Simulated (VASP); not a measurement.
# SnS2 in VASP: relaxation of the atoms with PBE+D3(BJ)

Aim: the relaxation of the atoms of SnS2 with PBE+D3(BJ).

All numbers are computed with VASP 6.6.1; they aren't measurements. Logs are shortened: lines on timing, memory, paths and dates and some standing lists are left out, and cuts for length are marked.

## 1. The cell of the first run

The cell holds a slab with vacuum, 12 atoms: a = 3.669 Å, b = 3.669 Å, c = 37.437 Å, α = 90.00°, β = 90.00°, γ = 120.00°.

## 2. Relaxation of the atoms, PBE+D3(BJ)

INCAR reads:

```
PREC     = Accurate       # precision mode
ENCUT    = 520            # plane-wave cutoff, eV
EDIFF    = 1E-6           # SCF threshold, eV
ISMEAR   = 0              # smearing method
SIGMA    = 0.05           # smearing width, eV
LREAL    = False          # projectors in reciprocal space
LASPH    = True           # aspherical terms in the spheres
NELM     = 80             # most SCF steps
ALGO     = Normal         # electronic algorithm
ISIF     = 2              # what is computed and relaxed
LWAVE    = False          # write WAVECAR
LCHARG   = False          # write CHGCAR
LDIPOL   = True         
IDIPOL   = 3            
DIPOL    = 0.5 0.5 0.500
GGA      = PE             # functional
IVDW     = 12             # dispersion correction
IBRION   = 2              # ionic algorithm
NSW      = 90             # ionic steps
EDIFFG   = -0.03          # ionic threshold
KPAR     = 4
```

KPOINTS reads:

```
regular mesh
0
Gamma
  9 9 1
```

POSCAR reads:

```
SnS2
1.0
    3.6685057156      0.0000000000      0.0000000000
   -1.8342528578      3.1770191436      0.0000000000
    0.0000000000      0.0000000000     37.4369269609
S Sn
8 4
Selective dynamics
Direct
    0.0000000000      0.0000000000      0.2270485505  F F F
    0.6666666667      0.3333333333      0.3060589579  F F F
    0.0000000000      0.0000000000      0.3826793810  F F F
    0.3333333333      0.6666666667      0.4616897884  F F F
    0.0000000000      0.0000000000      0.5383102116  T T T
    0.6666666667      0.3333333333      0.6173206190  T T T
    0.0000000000      0.0000000000      0.6939410421  T T T
    0.3333333333      0.6666666667      0.7729514495  T T T
    0.3333333333      0.6666666667      0.2665909645  F F F
    0.6666666667      0.3333333333      0.4222217951  F F F
    0.3333333333      0.6666666667      0.5778526257  T T T
    0.6666666667      0.3333333333      0.7334834562  T T T
```

Potentials or basis: VASP PAW PBE potentials, release 64 (S, Sn_d).

The run is started by

```
> cat potpaw_PBE.64/S/POTCAR potpaw_PBE.64/Sn_d/POTCAR > POTCAR
> mpirun -np 4 vasp_std > vasp.out
```

OUTCAR:

```text
PREC = Accurate
   ENCUT = 520
   EDIFF = 1E-6
   ISMEAR = 0
   LREAL = False
   LASPH = True
   NELM = 80
   ISIF = 2
   GGA = PE
   IVDW = 12
   IBRION = 2
   NSW = 90
   EDIFFG = -0.03
 IVDW          = 12

 ion  position               nearest neighbor table
   1  0.000  0.000  0.227-   9 2.58   9 2.58   9 2.58
   2  0.667  0.333  0.306-   9 2.58   9 2.58   9 2.58
   3  0.000  0.000  0.383-  10 2.58  10 2.58  10 2.58
   4  0.333  0.667  0.462-  10 2.58  10 2.58  10 2.58
   5  0.000  0.000  0.538-  11 2.58  11 2.58  11 2.58
   6  0.667  0.333  0.617-  11 2.58  11 2.58  11 2.58
   7  0.000  0.000  0.694-  12 2.58  12 2.58  12 2.58
   8  0.333  0.667  0.773-  12 2.58  12 2.58  12 2.58
   9  0.333  0.667  0.267-   2 2.58   2 2.58   2 2.58   1 2.58   1 2.58   1 2.58
  10  0.667  0.333  0.422-   4 2.58   4 2.58   4 2.58   3 2.58   3 2.58   3 2.58
  11  0.333  0.667  0.578-   6 2.58   6 2.58   6 2.58   5 2.58   5 2.58   5 2.58
  12  0.667  0.333  0.733-   8 2.58   8 2.58   8 2.58   7 2.58   7 2.58   7 2.58

  LATTYP: Found a hexagonal cell.
 ALAT       =     3.6685057156
 C/A-ratio  =    10.2049526056

  Lattice vectors:

 A1 = (   3.6685057156,   0.0000000000,   0.0000000000)
 A2 = (  -1.8342528578,   3.1770191436,   0.0000000000)
 A3 = (   0.0000000000,   0.0000000000,  37.4369269609)

Analysis of symmetry for initial positions (statically):
=====================================================================
 Subroutine PRICEL returns:
 Original cell was already a primitive cell.

 Routine SETGRP: Setting up the symmetry group for a
 hexagonal supercell.

 Subroutine GETGRP returns: Found  6 space group operations
 (whereof  6 operations were pure point group operations)
 out of a pool of 24 trial point group operations.

The static configuration has the point symmetry C_3v.

Analysis of symmetry for dynamics (positions and initial velocities):
=====================================================================
 Subroutine PRICEL returns:
 Original cell was already a primitive cell.

 Routine SETGRP: Setting up the symmetry group for a
 hexagonal supercell.

 Subroutine GETGRP returns: Found  6 space group operations
 (whereof  6 operations were pure point group operations)
 out of a pool of 24 trial point group operations.

The dynamic configuration has the point symmetry C_3v.

Analysis of constrained symmetry for selective dynamics:
=====================================================================
 Subroutine PRICEL returns:
 Original cell was already a primitive cell.

 Routine SETGRP: Setting up the symmetry group for a
 hexagonal supercell.

 Subroutine GETGRP returns: Found  6 space group operations
 (whereof  6 operations were pure point group operations)
 out of a pool of 24 trial point group operations.

The constrained configuration has the point symmetry C_3v.

 Subroutine INISYM returns: Found  6 space group operations
 (whereof  6 operations are pure point group operations),
 and found     1 'primitive' translations

----------------------------------------------------------------------------------------

                                     Primitive cell

  volume of cell :     436.3241

  direct lattice vectors                    reciprocal lattice vectors
     3.668505716  0.000000000  0.000000000     0.272590553  0.157380229  0.000000000
    -1.834252858  3.177019144  0.000000000     0.000000000  0.314760458  0.000000000
     0.000000000  0.000000000 37.436926961     0.000000000  0.000000000  0.026711594

  length of vectors
     3.668505716  3.668505716 37.436926961     0.314760458  0.314760458  0.026711594

  position of ions in fractional coordinates (direct lattice)
     0.000000000  0.000000000  0.227048551
     0.666666667  0.333333333  0.306058958
     0.000000000  0.000000000  0.382679381
     0.333333333  0.666666667  0.461689788
     0.000000000  0.000000000  0.538310212
     0.666666667  0.333333333  0.617320619
     0.000000000  0.000000000  0.693941042
[... 34 lines left out ...]
     0.000000000  0.000000000  0.026711594     0.000000000  0.000000000  1.000000000

  Length of vectors
     0.034973384  0.034973384  0.026711594

  Shift w.r.t. Gamma in fractional coordinates (k-lattice)
     0.000000000  0.000000000  0.000000000

 Subroutine IBZKPT returns following result:
 ===========================================

 Found     12 irreducible k-points:

 Following reciprocal coordinates:
            Coordinates               Weight
  0.000000  0.000000  0.000000      1.000000
  0.111111 -0.000000  0.000000      6.000000
  0.222222 -0.000000  0.000000      6.000000
  0.333333 -0.000000  0.000000      6.000000
  0.444444 -0.000000  0.000000      6.000000
  0.111111  0.111111  0.000000      6.000000
  0.222222  0.111111  0.000000     12.000000
  0.333333  0.111111  0.000000     12.000000
  0.444444  0.111111  0.000000      6.000000
  0.222222  0.222222  0.000000      6.000000
  0.333333  0.222222  0.000000     12.000000
  0.333333  0.333333  0.000000      2.000000
   k-points           NKPTS =     12   k-points in BZ     NKDIM =     12   number of bands    NBANDS=     62
   number of dos      NEDOS =    301   number of ions     NIONS =     12
   total plane-waves  NPLWV = 219520
   dimension x,y,z NGX =    28 NGY =   28 NGZ =  280
   dimension x,y,z NGXF=    56 NGYF=   56 NGZF=  560
   ions per type =               8   4
   NGX,Y,Z   is equivalent  to a cutoff of  12.69, 12.69, 12.43 a.u.
   NGXF,Y,Z  is equivalent  to a cutoff of  25.38, 25.38, 24.87 a.u.
 SYSTEM =  unknown system
   PREC   = accura    normal or accurate (medium, high low for compatibility)
   ISTART =      0    job   : 0-new  1-cont  2-samecut
   ICHARG =      2    charge: 1-file 2-atom 10-const
   ISPIN  =      1    spin polarized calculation?
   LNONCOLLINEAR =      F non collinear calculations
   LSORBIT =      F    spin-orbit coupling
   LASPH  =      T    aspherical Exc in radial PAW
   ENCUT  =  520.0 eV  38.22 Ry    6.18 a.u.   6.82  6.82 69.61*2*pi/ulx,y,z
   NELM   =     80;   NELMIN=  2; NELMDL= -5     # of ELM steps
   EDIFF  = 0.1E-05   stopping-criterion for ELM
   LREAL  =      F    real-space projection
   EDIFFG = -.3E-01   stopping-criterion for IOM
   NSW    =     90    number of steps for IOM
   IBRION =      2    ionic relax: 0-MD 1-quasi-New 2-CG
   NFREE  =      1    steps in history (QN), initial steepest desc. (CG)
   ISIF   =      2    stress and relaxation
   ISYM   =      2    0-nonsym 1-usesym 2-fastsym
   POTIM  = 0.5000    time-step for ionic-motion
   TEBEG  =    0.0;   TEEND  =   0.0 temperature during run
   PSTRESS=    0.0 pullay stress
   NELECT =     104.0000    total number of electrons
   NUPDOWN=      -1.0000    fix difference up-down
   EMIN   =  10.00;   EMAX   =-10.00  energy-range for DOS
   EFERMI =   0.00;   METHOD = LEGACY
   ISMEAR =     0;   SIGMA  =   0.05  broadening in eV -4-tet -1-fermi 0-gaus
   EFERMI_NEDOS =   21; number of points for ismear=-14 and -15
   IALGO  =     38    algorithm
   IMIX   =      4    mixing-type and parameters
     AMIX     =   0.40;   BMIX     =  1.00
     AMIX_MAG =   1.60;   BMIX_MAG =  1.00
  volume/ion in A,a.u.               =      36.36       245.37
  Fermi-wavevector in a.u.,A,eV,Ry     =   1.015039  1.918146 14.018148  1.030305
  Thomas-Fermi vector in A             =   2.148302
   LORBIT       =      0    0 simple, 1 ext, 2 COOP (PROOUT), +10 PAW based schemes
   GGA     = PE    functional components
   LHFCALC =     F    Hartree Fock is set to
   AEXX    =    0.0000 exact exchange contribution
   IVDW    =    12    specifies the selected vdW correction
   LEPSILON=     F    determine dielectric tensor
   LRPA    =     F    only Hartree local field effects (RPA)
 conjugate gradient relaxation of ions
 non-spin polarized calculation
 Gauss-broadening in eV      SIGMA  =   0.05
  energy-cutoff  :      520.00
  volume of cell :      436.32
 maximum number of plane-waves:     11798
 NGX is ok and might be reduce to    28
   NGX = 13   NGY = 13   NGZ =139

 number of electron     103.9999981 magnetization

 dipolmoment           0.000000      0.000000     -0.004409 electrons x Angstroem

 Free energy of the ion-electron system (eV)
  ---------------------------------------------------
  ext. energy  EPLUGINS =         0.00000000
  ---------------------------------------------------
  free energy    TOTEN  =       -52.66987662 eV

  energy without entropy =      -52.66987662  energy(sigma->0) =      -52.66987662

 E-fermi :   0.6511     XC(G=0):  -6.2986

 val. band max:        0.4189473351   @ k =   0.1111   0.1111   0.0000
 cond. band min:       1.7244393142   @ k =   0.4444  -0.0000   0.0000
 fundamental gap:      1.3054919791
 Fermi energy:         0.6510807512

 k-point     1 :       0.0000    0.0000    0.0000
  band No.  band energies     occupation
      1     -20.5281      2.00000
      2     -20.5281      2.00000
      3     -20.5066      2.00000
      4     -20.5066      2.00000
      5     -20.4885      2.00000
      6     -20.4866      2.00000
[... 769 lines left out ...]
     61       6.3809      0.00000
     62       6.4474      0.00000

------------------------ aborting loop because EDIFF is reached ----------------------------------------

 vacuum level on the upper side and lower side of the slab       (xc-potential included)        -0.282        -0.214

 Edisp (eV)   -3.62384

 E8    (eV) :    -1.5056

  FORCE on cell =-STRESS in cart. coord.  units (eV):
  Direction    XX          YY          ZZ          XY          YZ          ZX
  --------------------------------------------------------------------------------------
  -------------------------------------------------------------------------------------
  Total      -0.24721    -0.24721    -0.02151     0.00000    -0.00000     0.00000
  in kB      -0.90776    -0.90776    -0.07897     0.00000    -0.00000     0.00000
  external pressure =       -0.63 kB  Pullay stress =        0.00 kB

 VOLUME and BASIS-vectors are now :
 -----------------------------------------------------------------------------
  energy-cutoff  :      520.00
  volume of cell :      436.32
      direct lattice vectors                 reciprocal lattice vectors
     3.668505716  0.000000000  0.000000000     0.272590553  0.157380229  0.000000000
    -1.834252858  3.177019144  0.000000000     0.000000000  0.314760458  0.000000000
     0.000000000  0.000000000 37.436926961     0.000000000  0.000000000  0.026711594

 POSITION                                       TOTAL-FORCE (eV/Angst)
 -----------------------------------------------------------------------------------
      0.00000      0.00000      8.50000         0.000000     -0.000000     -0.016817
      1.83425      1.05901     11.45791         0.000000     -0.000000      0.014611
      0.00000      0.00000     14.32634         0.000000      0.000000      0.011431
     -0.00000      2.11801     17.28425         0.000000     -0.000000     -0.004392
      0.00000      0.00000     20.15268         0.000000     -0.000000      0.010101
      1.83425      1.05901     23.11059        -0.000000      0.000000     -0.005403
      0.00000      0.00000     25.97902        -0.000000     -0.000000      0.004928
     -0.00000      2.11801     28.93693        -0.000000      0.000000      0.028880
     -0.00000      2.11801      9.98035        -0.000000     -0.000000     -0.002592
      1.83425      1.05901     15.80669         0.000000     -0.000000     -0.004930
     -0.00000      2.11801     21.63303         0.000000     -0.000000     -0.006146
      1.83425      1.05901     27.45937        -0.000000     -0.000000     -0.029673
 -----------------------------------------------------------------------------------
    total drift:                                0.000000     -0.000000     -0.000076

  FREE ENERGIE OF THE ION-ELECTRON SYSTEM (eV)
  ---------------------------------------------------
  free  energy   TOTEN  =       -56.2937166287 eV

  energy  without entropy=      -56.2937166287  energy(sigma->0) =      -56.29371663

 reached required accuracy - stopping structural energy minimisation

 vacuum level on the upper side and lower side of the slab         6.754         6.822
```

It took 3 min on 4 MPI ranks of Intel Xeon Platinum 8488C (Sapphire Rapids), shared host; peak memory 0.62 GiB.

Results:

```
Free energy                : -56.2937 eV
Band gap on the k mesh     : 1.31 eV (least direct gap 1.57 eV)
Dispersion energy per atom : -0.302 eV
```

Final structure:
```
S Sn
1.0
     3.66851    0.00000    0.00000
    -1.83425    3.17702    0.00000
     0.00000    0.00000   37.43693
S Sn
8 4
Direct
  0.00000 0.00000 0.22705
  0.66667 0.33333 0.30606
  0.00000 0.00000 0.38268
  0.33333 0.66667 0.46169
  0.00000 0.00000 0.53831
  0.66667 0.33333 0.61732
  0.00000 0.00000 0.69394
  0.33333 0.66667 0.77295
  0.33333 0.66667 0.26659
  0.66667 0.33333 0.42222
  0.33333 0.66667 0.57785
  0.66667 0.33333 0.73348
```

Levels at points of the mesh, in eV from the valence-band top:
```
           k point  band 49  band 50  band 51  band 52  band 53  band 54  band 55  band 56
(0.00, 0.00, 0.00)    -0.25    -0.20    -0.20    -0.16     1.96     2.29     2.68     2.98
```

Caveat: the relaxation stopped at its first step, so nothing moved; spin-orbit coupling is left out, which moves the levels of the heavy elements.
